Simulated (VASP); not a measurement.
# WSeS in VASP: single point with r2SCAN

Aim: the single point of WSeS with r2SCAN.

All numbers are computed with VASP 6.6.1; they aren't measurements. Logs are shortened: lines on timing, memory, paths and dates and some standing lists are left out, and cuts for length are marked.

## 1. The cell of the first run

The cell holds a slab with vacuum, 3 atoms: a = 3.214 Å, b = 3.214 Å, c = 24.740 Å, α = 90.00°, β = 90.00°, γ = 120.00°.

## 2. Single point, r2SCAN

POSCAR

```
WSeS
1.0
    3.2136861433      0.0000000000      0.0000000000
   -1.6068430716      2.7831338399      0.0000000000
    0.0000000000      0.0000000000     24.7400000000
S W Se
1 1 1
Direct
    0.0000000000      0.0000000000      0.5691194941
    0.3333333333      0.6666666667      0.6312591814
    0.0000000000      0.0000000000      0.7002391497
```

INCAR.step1

```
SYSTEM = WSeS
ALGO = Normal ; DIPOL = 0.5 0.5 0.634
EDIFF = 1E-5 ; ENCUT = 440
GGA = PE ; GGA_COMPAT = .FALSE.
IDIPOL = 3 ; ISMEAR = 0
LASPH = .TRUE. ; LCHARG = .FALSE.
LDIPOL = .TRUE. ; LREAL = .FALSE.
LWAVE = .TRUE. ; NBANDS = 20
NELM = 120 ; NELMDL = -8
PREC = Accurate ; SIGMA = 0.04
```

INCAR.step2

```
SYSTEM = WSeS
ALGO = Normal ; DIPOL = 0.5 0.5 0.634
EDIFF = 1E-6 ; ENCUT = 440
GGA_COMPAT = .FALSE. ; IDIPOL = 3
ISIF = 2 ; ISMEAR = 0
ISTART = 1 ; LASPH = .TRUE.
LCHARG = .FALSE. ; LDIPOL = .TRUE.
LMIXTAU = .TRUE. ; LREAL = .FALSE.
LWAVE = .FALSE. ; METAGGA = R2SCAN
NBANDS = 20 ; NELM = 120
PREC = Accurate ; SIGMA = 0.04
```

KPOINTS

```
k-points
0
G
  12 12 1
  0 0 0
```

Potentials or basis: VASP PAW PBE potentials, release 64 (S, W_sv, Se).

The run is started by

```console
$ cat potpaw_PBE.64/S/POTCAR potpaw_PBE.64/W_sv/POTCAR potpaw_PBE.64/Se/POTCAR > POTCAR
$ cp INCAR.step1 INCAR
$ mpirun -np 1 vasp_std > vasp.out
$ cp INCAR.step2 INCAR
$ mpirun -np 1 vasp_std > vasp.out
```

OUTCAR:

```text
SYSTEM = WSeS
   EDIFF = 1E-6
   ENCUT = 440
   ISIF = 2
   ISMEAR = 0
   ISTART = 1
   LASPH = .TRUE.
   LREAL = .FALSE.
   METAGGA = R2SCAN
   NELM = 120
   PREC = Accurate

 ion  position               nearest neighbor table
   1  0.000  0.000  0.569-   2 2.41   2 2.41   2 2.41
   2  0.333  0.667  0.631-   1 2.41   1 2.41   1 2.41   3 2.52   3 2.52   3 2.52
   3  0.000  0.000  0.700-   2 2.52   2 2.52   2 2.52

  LATTYP: Found a hexagonal cell.
 ALAT       =     3.2136861433
 C/A-ratio  =     7.6983248820

  Lattice vectors:

 A1 = (   3.2136861433,   0.0000000000,   0.0000000000)
 A2 = (  -1.6068430716,   2.7831338399,   0.0000000000)
 A3 = (   0.0000000000,   0.0000000000,  24.7400000000)

Analysis of symmetry for initial positions (statically):
=====================================================================
 Subroutine PRICEL returns:
 Original cell was already a primitive cell.

 Routine SETGRP: Setting up the symmetry group for a
 hexagonal supercell.

 Subroutine GETGRP returns: Found  6 space group operations
 (whereof  6 operations were pure point group operations)
 out of a pool of 24 trial point group operations.

The static configuration has the point symmetry C_3v.

Analysis of symmetry for dynamics (positions and initial velocities):
=====================================================================
 Subroutine PRICEL returns:
 Original cell was already a primitive cell.

 Routine SETGRP: Setting up the symmetry group for a
 hexagonal supercell.

 Subroutine GETGRP returns: Found  6 space group operations
 (whereof  6 operations were pure point group operations)
 out of a pool of 24 trial point group operations.

The dynamic configuration has the point symmetry C_3v.

 Subroutine INISYM returns: Found  6 space group operations
 (whereof  6 operations are pure point group operations),
 and found     1 'primitive' translations

----------------------------------------------------------------------------------------

                                     Primitive cell

  volume of cell :     221.2775

  direct lattice vectors                    reciprocal lattice vectors
     3.213686143  0.000000000  0.000000000     0.311169154  0.179653595  0.000000000
    -1.606843072  2.783133840  0.000000000     0.000000000  0.359307190  0.000000000
     0.000000000  0.000000000 24.740000000     0.000000000  0.000000000  0.040420372

  length of vectors
     3.213686143  3.213686143 24.740000000     0.359307190  0.359307190  0.040420372

  position of ions in fractional coordinates (direct lattice)
     0.000000000  0.000000000  0.569119494
     0.333333333  0.666666667  0.631259181
     0.000000000  0.000000000  0.700239150

  ion indices of the primitive-cell ions
   primitive index   ion index
                 1           1
                 2           2
                 3           3

----------------------------------------------------------------------------------------

 KPOINTS: k-points

Automatic generation of k-mesh.
 Grid dimensions read from file:
 generate k-points for:   12   12    1

 Generating k-lattice:

  Cartesian coordinates                     Fractional coordinates (reciprocal lattice)
     0.025930763  0.014971133  0.000000000     0.083333333  0.000000000  0.000000000
     0.000000000  0.029942266  0.000000000     0.000000000  0.083333333  0.000000000
     0.000000000  0.000000000  0.040420372     0.000000000  0.000000000  1.000000000

  Length of vectors
     0.029942266  0.029942266  0.040420372

  Shift w.r.t. Gamma in fractional coordinates (k-lattice)
     0.000000000  0.000000000  0.000000000

 Subroutine IBZKPT returns following result:
 ===========================================

 Found     19 irreducible k-points:

 Following reciprocal coordinates:
            Coordinates               Weight
  0.000000  0.000000  0.000000      1.000000
  0.083333  0.000000  0.000000      6.000000
  0.166667  0.000000  0.000000      6.000000
  0.250000  0.000000  0.000000      6.000000
  0.333333  0.000000  0.000000      6.000000
  0.416667  0.000000  0.000000      6.000000
[... 11 lines left out ...]
  0.333333  0.250000  0.000000     12.000000
  0.333333  0.333333  0.000000      2.000000
   k-points           NKPTS =     19   k-points in BZ     NKDIM =     19   number of bands    NBANDS=     20
   number of dos      NEDOS =    301   number of ions     NIONS =      3
   total plane-waves  NPLWV = 103680
   dimension x,y,z NGX =    24 NGY =   24 NGZ =  180
   dimension x,y,z NGXF=    48 NGYF=   48 NGZF=  360
   ions per type =               1   1   1
   NGX,Y,Z   is equivalent  to a cutoff of  12.42, 12.42, 12.10 a.u.
   NGXF,Y,Z  is equivalent  to a cutoff of  24.83, 24.83, 24.19 a.u.
 SYSTEM =  WSeS
   PREC   = accura    normal or accurate (medium, high low for compatibility)
   ISTART =      1    job   : 0-new  1-cont  2-samecut
   ICHARG =      0    charge: 1-file 2-atom 10-const
   ISPIN  =      1    spin polarized calculation?
   LNONCOLLINEAR =      F non collinear calculations
   LSORBIT =      F    spin-orbit coupling
   LASPH  =      T    aspherical Exc in radial PAW
   ENCUT  =  440.0 eV  32.34 Ry    5.69 a.u.   5.50  5.50 42.31*2*pi/ulx,y,z
   NELM   =    120;   NELMIN=  2; NELMDL=  0     # of ELM steps
   EDIFF  = 0.1E-05   stopping-criterion for ELM
   LREAL  =      F    real-space projection
[... 7 lines left out ...]
   TEBEG  =    0.0;   TEEND  =   0.0 temperature during run
   PSTRESS=    0.0 pullay stress
   NELECT =      26.0000    total number of electrons
   NUPDOWN=      -1.0000    fix difference up-down
   EMIN   =  10.00;   EMAX   =-10.00  energy-range for DOS
   EFERMI =   0.00;   METHOD = LEGACY
   ISMEAR =     0;   SIGMA  =   0.04  broadening in eV -4-tet -1-fermi 0-gaus
   EFERMI_NEDOS =   21; number of points for ismear=-14 and -15
   IALGO  =     38    algorithm
   IMIX   =      4    mixing-type and parameters
     AMIX     =   0.40;   BMIX     =  1.00
     AMIX_MAG =   1.60;   BMIX_MAG =  1.00
  volume/ion in A,a.u.               =      73.76       497.75
  Fermi-wavevector in a.u.,A,eV,Ry     =   0.801838  1.515255  8.747796  0.642945
  Thomas-Fermi vector in A             =   1.909402
   LORBIT       =      0    0 simple, 1 ext, 2 COOP (PROOUT), +10 PAW based schemes
   METAGGA = R2SCAN    functional components
   LHFCALC =     F    Hartree Fock is set to
   AEXX    =    0.0000 exact exchange contribution
   IVDW    =     0    specifies the selected vdW correction
   LEPSILON=     F    determine dielectric tensor
   LRPA    =     F    only Hartree local field effects (RPA)
 non-spin polarized calculation
 Gauss-broadening in eV      SIGMA  =   0.04
  energy-cutoff  :      440.00
  volume of cell :      221.28
 maximum number of plane-waves:      4741
 NGX is ok and might be reduce to    24
   NGX = 11   NGY = 11   NGZ = 85

 number of electron      26.0000004 magnetization

 dipolmoment           0.000000      0.000000     -0.034582 electrons x Angstroem

 Free energy of the ion-electron system (eV)
  ---------------------------------------------------
  ext. energy  EPLUGINS =         0.00000000
  ---------------------------------------------------
  free energy    TOTEN  =       -75.85006121 eV

  energy without entropy =      -75.85006121  energy(sigma->0) =      -75.85006121

 E-fermi :  -2.2441     XC(G=0):  -3.2415

 val. band max:       -2.5642258226   @ k =   0.3333   0.3333   0.0000
 cond. band min:      -0.6232326761   @ k =   0.3333   0.3333   0.0000
 fundamental gap:      1.9409931465
 Fermi energy:        -2.2441411333

 k-point     1 :       0.0000    0.0000    0.0000
  band No.  band energies     occupation
      1     -78.4816      2.00000
      2     -42.0915      2.00000
      3     -41.9247      2.00000
      4     -41.9247      2.00000
      5     -18.1238      2.00000
      6     -16.5362      2.00000
[... 12 lines left out ...]
     19       3.0828      0.00000
     20       3.2846      0.00000

 k-point     2 :       0.0833    0.0000    0.0000
  band No.  band energies     occupation
      1     -78.4805      2.00000
      2     -42.0874      2.00000
      3     -41.9466      2.00000
      4     -41.9297      2.00000
      5     -18.0062      2.00000
      6     -16.4844      2.00000
[... 12 lines left out ...]
     19       3.2961      0.00000
     20       3.4687      0.00000

 k-point     3 :       0.1667    0.0000    0.0000
  band No.  band energies     occupation
      1     -78.4774      2.00000
      2     -42.0761      2.00000
      3     -42.0062      2.00000
      4     -41.9437      2.00000
      5     -17.6694      2.00000
      6     -16.3373      2.00000
[... 12 lines left out ...]
     19       3.7289      0.00000
     20       3.9038      0.00000

 k-point     4 :       0.2500    0.0000    0.0000
  band No.  band energies     occupation
      1     -78.4733      2.00000
      2     -42.0867      2.00000
      3     -42.0606      2.00000
      4     -41.9626      2.00000
      5     -17.1636      2.00000
      6     -16.1211      2.00000
[... 12 lines left out ...]
     19       4.3716      0.00000
     20       4.4964      0.00000

 k-point     5 :       0.3333    0.0000    0.0000
  band No.  band energies     occupation
      1     -78.4691      2.00000
      2     -42.1660      2.00000
      3     -42.0450      2.00000
      4     -41.9814      2.00000
      5     -16.5817      2.00000
      6     -15.8831      2.00000
[... 12 lines left out ...]
     19       4.7641      0.00000
     20       5.2283      0.00000

 k-point     6 :       0.4167    0.0000    0.0000
  band No.  band energies     occupation
      1     -78.4660      2.00000
      2     -42.2235      2.00000
      3     -42.0336      2.00000
      4     -41.9952      2.00000
      5     -16.0808      2.00000
      6     -15.6913      2.00000
[... 12 lines left out ...]
     19       5.1709      0.00000
     20       5.4604      0.00000

 k-point     7 :       0.5000    0.0000    0.0000
  band No.  band energies     occupation
      1     -78.4649      2.00000
      2     -42.2443      2.00000
      3     -42.0295      2.00000
      4     -42.0002      2.00000
      5     -15.8737      2.00000
      6     -15.6168      2.00000
[... 12 lines left out ...]
     19       5.4005      0.00000
     20       5.6141      0.00000
[... 162 lines left out ...]
 k-point    15 :       0.3333    0.1667    0.0000
  band No.  band energies     occupation
      1     -78.4649      2.00000
      2     -42.2044      2.00000
      3     -42.0416      2.00000
      4     -42.0295      2.00000
      5     -15.9056      2.00000
      6     -15.6039      2.00000
[... 12 lines left out ...]
     19       5.8144      0.00000
     20       6.3745      0.00000

 k-point    16 :       0.4167    0.1667    0.0000
  band No.  band energies     occupation
      1     -78.4640      2.00000
      2     -42.2182      2.00000
      3     -42.0503      2.00000
      4     -42.0259      2.00000
      5     -15.7231      2.00000
      6     -15.5342      2.00000
[... 12 lines left out ...]
     19       6.2245      0.00000
     20       6.8496      0.00000

 k-point    17 :       0.2500    0.2500    0.0000
  band No.  band energies     occupation
      1     -78.4649      2.00000
      2     -42.1854      2.00000
      3     -42.0610      2.00000
      4     -42.0295      2.00000
      5     -15.9159      2.00000
      6     -15.5996      2.00000
[... 12 lines left out ...]
     19       5.7193      0.00000
     20       6.1407      0.00000

 k-point    18 :       0.3333    0.2500    0.0000
  band No.  band energies     occupation
      1     -78.4634      2.00000
      2     -42.1892      2.00000
      3     -42.0932      2.00000
      4     -42.0238      2.00000
      5     -15.6357      2.00000
      6     -15.4842      2.00000
[... 12 lines left out ...]
     19       5.3683      0.00000
     20       6.9032      0.00000

 k-point    19 :       0.3333    0.3333    0.0000
  band No.  band energies     occupation
      1     -78.4628      2.00000
      2     -42.1636      2.00000
      3     -42.1322      2.00000
      4     -42.0217      2.00000
      5     -15.5339      2.00000
      6     -15.4375      2.00000
[... 12 lines left out ...]
     19       4.6863      0.00000
     20       7.2186      0.00000

------------------------ aborting loop because EDIFF is reached ----------------------------------------

 vacuum level on the upper side and lower side of the slab       (xc-potential included)        -0.313         0.376

  FORCE on cell =-STRESS in cart. coord.  units (eV):
  Direction    XX          YY          ZZ          XY          YZ          ZX
  --------------------------------------------------------------------------------------
  -------------------------------------------------------------------------------------
  Total        1.1044386      1.1044386      0.0854039      0.0000000      0.0000000     -0.0000000
  in kB        7.9967757      7.9967757      0.6183736      0.0000000      0.0000000     -0.0000000
  external PRESSURE =       5.5373083 kB  Pullay stress =       0.0000000 kB

 VOLUME and BASIS-vectors are now :
 -----------------------------------------------------------------------------
  energy-cutoff  :      440.00
  volume of cell :      221.28
      direct lattice vectors                 reciprocal lattice vectors
     3.213686143  0.000000000  0.000000000     0.311169154  0.179653595  0.000000000
    -1.606843072  2.783133840  0.000000000     0.000000000  0.359307190  0.000000000
     0.000000000  0.000000000 24.740000000     0.000000000  0.000000000  0.040420372

 POSITION                                       TOTAL-FORCE (eV/Angst)
 -----------------------------------------------------------------------------------
      0.00000      0.00000     14.08002        -0.000000      0.000000     -0.017365
     -0.00000      1.85542     15.61735         0.000000      0.000000     -0.030865
      0.00000      0.00000     17.32392         0.000000      0.000000      0.048230
 -----------------------------------------------------------------------------------
    total drift:                               -0.000000     -0.000001      0.000018

  FREE ENERGIE OF THE ION-ELECTRON SYSTEM (eV)
  ---------------------------------------------------
  free  energy   TOTEN  =       -75.8500612070 eV

  energy  without entropy=      -75.8500612070  energy(sigma->0) =      -75.85006121

 vacuum level on the upper side and lower side of the slab         2.709         3.411
```

Wall time 6.5 min (1 thread of Intel Xeon (Emerald Rapids), shared host); peak memory 0.4 GiB.

What came out:

| Quantity | Value |
| --- | --- |
| Free energy | -75.8501 eV |
| Largest force | 0.048 eV/Å |
| Band gap on the k mesh | 1.94 eV |

Forces in eV/Å, atoms in the order of the input:
```
S    0.000  0.000 -0.017
W    0.000  0.000 -0.031
Se   0.000  0.000  0.048
```

Caveat: the PAW data sets were made with another functional, which shifts forces and pressure a little; spin-orbit coupling is left out, which moves the levels of the heavy elements.
